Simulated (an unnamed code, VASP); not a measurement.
One calculation of AlN, two programs

File INCAR:

```
SYSTEM = AlN
PREC     = Accurate       ! precision mode
ENCUT    = 520            ! plane-wave cutoff, eV
EDIFF    = 1E-7           ! SCF threshold, eV
ISMEAR   = 0              ! smearing method
SIGMA    = 0.05           ! smearing width, eV
LREAL    = .False.        ! projectors in reciprocal space
LASPH    = .True.         ! aspherical terms in the spheres
NELM     = 60             ! most SCF steps
ALGO     = Normal         ! electronic algorithm
ISIF     = 2              ! what is computed and relaxed
LWAVE    = .False.        ! write WAVECAR
LCHARG   = .False.        ! write CHGCAR
GGA      = CA             ! functional
IBRION   = 2              ! ionic algorithm
NSW      = 50             ! ionic steps
EDIFFG   = -0.01          ! ionic threshold
```

File KPOINTS:

```
regular mesh
0
Gamma
  9 9 6
  0 0 0
```

The input POSCAR:

```
AlN
1.0
    3.1813000000      0.0000000000      0.0000000000
   -1.5906500000      2.7550866171      0.0000000000
    0.0000000000      0.0000000000      4.7458000000
Al N
2 2
Direct
    0.3333333333      0.6666666667      0.0015210172
    0.6666666667      0.3333333333      0.5015210172
    0.3333333333      0.6666666667      0.3834789828
    0.6666666667      0.3333333333      0.8834789828
```

Input for the unnamed code:

```yaml
crystal:
  lattice:
    - [3.1813, 0.0, 0.0]
    - [-1.59065, 2.7550866171, 0.0]
    - [0.0, 0.0, 4.7458]
  atoms:
    - { symbol: Al, position: [0.3333333333, 0.6666666667, 0.0015210172] }
    - { symbol: Al, position: [0.6666666667, 0.3333333333, 0.5015210172] }
    - { symbol: "N", position: [0.3333333333, 0.6666666667, 0.3834789828] }
    - { symbol: "N", position: [0.6666666667, 0.3333333333, 0.8834789828] }
basis:
  ecutwfc: 520.0
kpoints:
  mp_grid: { grid: [9, 9, 6] }
hamiltonian:
  xc: lda
  pseudopotentials: { kind: paw, paw: { folder: soft_1 } }
scf:
  occupations: { method: gaussian, width: 0.05 }
output:
  forces: true
  stress: true
  eigenvalues: true
relax:
  adjacent_minimum: "off"
  f_tol: 0.01
  max_steps: 30
```

Alike in both runs: task relaxation of the atoms; functional LDA; k mesh 9 × 9 × 6; occupations gaussian, width 0.05 eV; no spin polarisation.

|  | VASP | unnamed code |
| --- | --- | --- |
| version | VASP 6.6.1 | unnamed code |
| potentials or method | VASP PAW LDA potentials, release 64 (Al, N), cutoff 520 eV | scalar-relativistic, plane waves, PAW |
| valence electrons in the cell | 16 | 16 |

```tsv
	VASP	unnamed code	unnamed code less VASP
gap on the k mesh at the Fermi level, each at its own relaxed structure (eV)	3.82	3.82	-0.003
```

LDA's correlation is that of Perdew and Zunger in VASP and of Perdew and Wang (1992) in the unnamed code. The unnamed code's warnings: stress scf threshold loose.

Run times:

|  | unnamed code | VASP |
| --- | --- | --- |
| wall time | 13 s | not given |
| run on | 1 thread | 1 core |
| processor | Intel Xeon Platinum 8259CL (Skylake/Cascade Lake) | Intel Xeon Platinum 8259CL (Skylake/Cascade Lake) |
| launch command | `dft run input.yaml --threads 1 --pin off --max-ram 2048MiB --backend cpu --events-out ev --progress --plain --runs-dir out` | `mpirun -np 1 vasp_std > vasp.out` |

Each time is that of a single run on a host shared with other jobs, which can slow it. The unnamed code's time covers its whole relaxation, of 5 steps. The unnamed code was a development build.
